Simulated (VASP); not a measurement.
# H (Fm-3m) in VASP: single point with LDA

Aim: the single point of H with LDA.

Program: VASP 6.6.1. These are calculated values, not measurements. Logs are shortened: lines on timing, memory, paths and dates and some standing lists are left out, and cuts for length are marked.

## 1. The cell of the first run

The structure is cubic, space group Fm-3m (No. 225). Conventional cell: a = 4.025 Å, b = 4.025 Å, c = 4.025 Å, α = 90.00°, β = 90.00°, γ = 90.00°. Within 3.7 Å of H (site symmetry m-3m) lie 12 H at 2.85 Å.

## 2. Single point, LDA

Input file INCAR:

```
  PREC = Accurate
  ENCUT = 500
  EDIFF = 1E-6
  ISMEAR = -1
  SIGMA = 0.1
  LREAL = F
  LASPH = T
  NELM = 120
  ALGO = Normal
  ISIF = 2
  LWAVE = F
  LCHARG = F
  NBANDS = 6
  GGA_COMPAT = F
```

Input file KPOINTS:

```
regular mesh
0
Gamma
  12 12 12
```

Input file POSCAR:

```
H
1.0
    0.0000000000      2.0124788800      2.0124788800
    2.0124788800      0.0000000000      2.0124788800
    2.0124788800      2.0124788800      0.0000000000
H
1
Direct
    0.5000000000      0.5000000000      0.5000000000
```

Potentials or basis: VASP PAW LDA potentials, release 64 (H).

On the command line:

```
$ cat potpaw_LDA.64/H/POTCAR > POTCAR
$ mpirun -np 1 vasp_std > vasp.out
```

OUTCAR:

```text
PREC = Accurate
   ENCUT = 500
   EDIFF = 1E-6
   ISMEAR = -1
   LREAL = F
   LASPH = T
   NELM = 120
   ISIF = 2

 ion  position               nearest neighbor table
   1  0.500  0.500  0.500-

  LATTYP: Found a face centered cubic cell.
 ALAT       =     4.0249577600

  Lattice vectors:

 A1 = (   0.0000000000,   2.0124788800,   2.0124788800)
 A2 = (   2.0124788800,   0.0000000000,   2.0124788800)
 A3 = (   2.0124788800,   2.0124788800,   0.0000000000)

Analysis of symmetry for initial positions (statically):
=====================================================================
 Subroutine PRICEL returns:
 Original cell was already a primitive cell.

 Routine SETGRP: Setting up the symmetry group for a
 face centered cubic supercell.

 Subroutine GETGRP returns: Found 48 space group operations
 (whereof 48 operations were pure point group operations)
 out of a pool of 48 trial point group operations.

The static configuration has the point symmetry O_h .

Analysis of symmetry for dynamics (positions and initial velocities):
=====================================================================
 Subroutine PRICEL returns:
 Original cell was already a primitive cell.

 Routine SETGRP: Setting up the symmetry group for a
 face centered cubic supercell.

 Subroutine GETGRP returns: Found 48 space group operations
 (whereof 48 operations were pure point group operations)
 out of a pool of 48 trial point group operations.

The dynamic configuration has the point symmetry O_h .

 Subroutine INISYM returns: Found 48 space group operations
 (whereof 48 operations are pure point group operations),
 and found     1 'primitive' translations

----------------------------------------------------------------------------------------

                                     Primitive cell

  volume of cell :      16.3014

  direct lattice vectors                    reciprocal lattice vectors
     0.000000000  2.012478880  2.012478880    -0.248449812  0.248449812  0.248449812
     2.012478880  0.000000000  2.012478880     0.248449812 -0.248449812  0.248449812
     2.012478880  2.012478880  0.000000000     0.248449812  0.248449812 -0.248449812

  length of vectors
     2.846074926  2.846074926  2.846074926     0.430327698  0.430327698  0.430327698

  position of ions in fractional coordinates (direct lattice)
     0.500000000  0.500000000  0.500000000

  ion indices of the primitive-cell ions
   primitive index   ion index
                 1           1

----------------------------------------------------------------------------------------

 KPOINTS: regular mesh

Automatic generation of k-mesh.
 Grid dimensions read from file:
 generate k-points for:   12   12   12

 Generating k-lattice:

  Cartesian coordinates                     Fractional coordinates (reciprocal lattice)
    -0.020704151  0.020704151  0.020704151     0.083333333  0.000000000  0.000000000
     0.020704151 -0.020704151  0.020704151     0.000000000  0.083333333  0.000000000
     0.020704151  0.020704151 -0.020704151     0.000000000  0.000000000  0.083333333

  Length of vectors
     0.035860642  0.035860642  0.035860642

  Shift w.r.t. Gamma in fractional coordinates (k-lattice)
     0.000000000  0.000000000  0.000000000

 Subroutine IBZKPT returns following result:
 ===========================================

 Found     72 irreducible k-points:

 Following reciprocal coordinates:
            Coordinates               Weight
  0.000000  0.000000  0.000000      1.000000
  0.083333  0.000000  0.000000      8.000000
  0.166667  0.000000  0.000000      8.000000
  0.250000  0.000000  0.000000      8.000000
  0.333333  0.000000  0.000000      8.000000
  0.416667  0.000000  0.000000      8.000000
[... 16 lines left out ...]
  0.500000  0.166667  0.000000     24.000000
 -0.416667  0.166667  0.000000     24.000000
 [... further k-points ...]
   k-points           NKPTS =     72   k-points in BZ     NKDIM =     72   number of bands    NBANDS=      6
   number of dos      NEDOS =    301   number of ions     NIONS =      1
   total plane-waves  NPLWV =  13824
   dimension x,y,z NGX =    24 NGY =   24 NGZ =   24
   dimension x,y,z NGXF=    48 NGYF=   48 NGZF=   48
   ions per type =               1
   NGX,Y,Z   is equivalent  to a cutoff of  14.02, 14.02, 14.02 a.u.
   NGXF,Y,Z  is equivalent  to a cutoff of  28.04, 28.04, 28.04 a.u.
 SYSTEM =  unknown system
   PREC   = accura    normal or accurate (medium, high low for compatibility)
   ISTART =      0    job   : 0-new  1-cont  2-samecut
   ICHARG =      2    charge: 1-file 2-atom 10-const
   ISPIN  =      1    spin polarized calculation?
   LNONCOLLINEAR =      F non collinear calculations
   LSORBIT =      F    spin-orbit coupling
   LASPH  =      T    aspherical Exc in radial PAW
   ENCUT  =  500.0 eV  36.75 Ry    6.06 a.u.   5.19  5.19  5.19*2*pi/ulx,y,z
   NELM   =    120;   NELMIN=  2; NELMDL= -5     # of ELM steps
   EDIFF  = 0.1E-05   stopping-criterion for ELM
   LREAL  =      F    real-space projection
   EDIFFG = 0.1E-04   stopping-criterion for IOM
   NSW    =      0    number of steps for IOM
   IBRION =     -1    ionic relax: 0-MD 1-quasi-New 2-CG
   NFREE  =      0    steps in history (QN), initial steepest desc. (CG)
   ISIF   =      2    stress and relaxation
   ISYM   =      2    0-nonsym 1-usesym 2-fastsym
   POTIM  = 0.5000    time-step for ionic-motion
   TEBEG  =    0.0;   TEEND  =   0.0 temperature during run
   PSTRESS=    0.0 pullay stress
   NELECT =       1.0000    total number of electrons
   NUPDOWN=      -1.0000    fix difference up-down
   EMIN   =  10.00;   EMAX   =-10.00  energy-range for DOS
   EFERMI =   0.00;   METHOD = LEGACY
   ISMEAR =    -1;   SIGMA  =   0.10  broadening in eV -4-tet -1-fermi 0-gaus
   EFERMI_NEDOS =   21; number of points for ismear=-14 and -15
   IALGO  =     38    algorithm
   IMIX   =      4    mixing-type and parameters
     AMIX     =   0.40;   BMIX     =  1.00
     AMIX_MAG =   1.60;   BMIX_MAG =  1.00
  volume/ion in A,a.u.               =      16.30       110.01
  Fermi-wavevector in a.u.,A,eV,Ry     =   0.645654  1.220110  5.671857  0.416870
  Thomas-Fermi vector in A             =   1.713381
   LORBIT       =      0    0 simple, 1 ext, 2 COOP (PROOUT), +10 PAW based schemes
   GGA     = CA    functional components
   LHFCALC =     F    Hartree Fock is set to
   AEXX    =    0.0000 exact exchange contribution
   IVDW    =     0    specifies the selected vdW correction
   LEPSILON=     F    determine dielectric tensor
   LRPA    =     F    only Hartree local field effects (RPA)
 non-spin polarized calculation
  energy-cutoff  :      500.00
  volume of cell :       16.30
 maximum number of plane-waves:       432
 NGX is ok and might be reduce to    24
   NGX = 11   NGY = 11   NGZ = 11

 number of electron       1.0000000 magnetization

 Free energy of the ion-electron system (eV)
  ---------------------------------------------------
  ext. energy  EPLUGINS =         0.00000000
  ---------------------------------------------------
  free energy    TOTEN  =        -1.00787951 eV

  energy without entropy =       -0.98830846  energy(sigma->0) =       -0.99809398

 E-fermi :  -4.6425     XC(G=0):  -6.2484

 val. band max:       -4.6708599122   @ k =   0.5000   0.0000   0.0000
 cond. band min:      -4.6255018113   @ k =   0.5000   0.0833   0.0000
 fundamental gap:      0.0453581008
 Fermi energy:        -4.6424601723

 k-point     1 :       0.0000    0.0000    0.0000
  band No.  band energies     occupation
      1      -8.5306      2.00000
      2      10.7507      0.00000
      3      20.4320      0.00000
      4      20.4320      0.00000
      5      20.4320      0.00000
      6      22.7229      0.00000

 k-point     2 :       0.0833    0.0000    0.0000
  band No.  band energies     occupation
      1      -8.3677      2.00000
      2      10.2516      0.00000
      3      18.4449      0.00000
      4      19.8423      0.00000
      5      19.8423      0.00000
      6      22.6239      0.00000

 k-point     3 :       0.1667    0.0000    0.0000
  band No.  band energies     occupation
      1      -7.8867      2.00000
      2       8.8106      0.00000
      3      16.0755      0.00000
      4      19.0166      0.00000
      5      19.0166      0.00000
      6      23.6281      0.00000

 k-point     4 :       0.2500    0.0000    0.0000
  band No.  band energies     occupation
      1      -7.1169      2.00000
      2       6.7154      0.00000
      3      14.5415      0.00000
      4      18.4337      0.00000
      5      18.4337      0.00000
      6      23.4917      0.00000

 k-point     5 :       0.3333    0.0000    0.0000
  band No.  band energies     occupation
      1      -6.1344      2.00000
      2       4.4869      0.00000
      3      13.6624      0.00000
      4      18.1428      0.00000
      5      18.1428      0.00000
      6      22.1790      0.00000

 k-point     6 :       0.4167    0.0000    0.0000
  band No.  band energies     occupation
      1      -5.1479      1.98732
      2       2.6582      0.00000
      3      13.2094      0.00000
      4      18.0892      0.00000
      5      18.0892      0.00000
      6      21.1200      0.00000

 k-point     7 :       0.5000    0.0000    0.0000
  band No.  band energies     occupation
      1      -4.6709      1.14105
      2       1.8877      0.00000
      3      13.0691      0.00000
      4      18.1143      0.00000
      5      18.1143      0.00000
      6      20.7209      0.00000

 k-point     8 :       0.0833    0.0833    0.0000
  band No.  band energies     occupation
      1      -8.3134      2.00000
      2      10.1454      0.00000
      3      18.5952      0.00000
      4      18.5952      0.00000
      5      20.2704      0.00000
      6      21.3564      0.00000
[... 91 lines left out ...]
 k-point    19 :       0.1667    0.1667    0.0000
  band No.  band energies     occupation
      1      -7.6730      2.00000
      2       8.8046      0.00000
      3      16.4135      0.00000
      4      16.4135      0.00000
      5      17.9632      0.00000
      6      20.5084      0.00000

 k-point    20 :       0.2500    0.1667    0.0000
  band No.  band energies     occupation
      1      -7.1052      2.00000
      2       7.7114      0.00000
      3      14.2725      0.00000
      4      15.6017      0.00000
      5      18.0819      0.00000
      6      19.1907      0.00000

 k-point    21 :       0.3333    0.1667    0.0000
  band No.  band energies     occupation
      1      -6.2792      2.00000
      2       6.0594      0.00000
      3      12.3510      0.00000
      4      15.1565      0.00000
      5      16.6945      0.00000
      6      21.1313      0.00000

 k-point    22 :       0.4167    0.1667    0.0000
  band No.  band energies     occupation
      1      -5.3075      1.99742
      2       4.2487      0.00000
      3      11.0786      0.00000
      4      15.0831      0.00000
      5      15.7433      0.00000
      6      22.6879      0.00000

 k-point    23 :       0.5000    0.1667    0.0000
  band No.  band energies     occupation
      1      -4.4799      0.32889
      2       2.8803      0.00000
      3      10.2693      0.00000
      4      15.3629      0.00000
      5      15.3811      0.00000
      6      22.3326      0.00000

 k-point    24 :      -0.4167    0.1667    0.0000
  band No.  band energies     occupation
      1      -4.3329      0.08655
      2       2.6527      0.00000
      3       9.8402      0.00000
      4      15.5068      0.00000
      5      16.0450      0.00000
      6      21.9518      0.00000

 [... further k-points ...]

------------------------ aborting loop because EDIFF is reached ----------------------------------------

  FORCE on cell =-STRESS in cart. coord.  units (eV):
  Direction    XX          YY          ZZ          XY          YZ          ZX
  --------------------------------------------------------------------------------------
  -------------------------------------------------------------------------------------
  Total       -0.9910243     -0.9910243     -0.9910243     -0.0000000      0.0000000     -0.0000000
  in kB      -97.4026748    -97.4026748    -97.4026748     -0.0000000      0.0000000     -0.0000000
  external PRESSURE =     -97.4026748 kB  Pullay stress =       0.0000000 kB

 VOLUME and BASIS-vectors are now :
 -----------------------------------------------------------------------------
  energy-cutoff  :      500.00
  volume of cell :       16.30
      direct lattice vectors                 reciprocal lattice vectors
     0.000000000  2.012478880  2.012478880    -0.248449812  0.248449812  0.248449812
     2.012478880  0.000000000  2.012478880     0.248449812 -0.248449812  0.248449812
     2.012478880  2.012478880  0.000000000     0.248449812  0.248449812 -0.248449812

 POSITION                                       TOTAL-FORCE (eV/Angst)
 -----------------------------------------------------------------------------------
      2.01248      2.01248      2.01248        -0.000000     -0.000000     -0.000000
 -----------------------------------------------------------------------------------
    total drift:                               -0.000000     -0.000000      0.000000

  FREE ENERGIE OF THE ION-ELECTRON SYSTEM (eV)
  ---------------------------------------------------
  free  energy   TOTEN  =        -1.0078795050 eV

  energy  without entropy=       -0.9883084642  energy(sigma->0) =       -0.99809398
```

Wall time 3.3 s (1 thread of Intel Xeon Platinum 8259CL at 2.50GHz (Skylake/Cascade Lake), shared host); peak memory 0.11 GiB.

Results:

```
Free energy : -1.0079 eV
Pressure    : -9.7 GPa
```
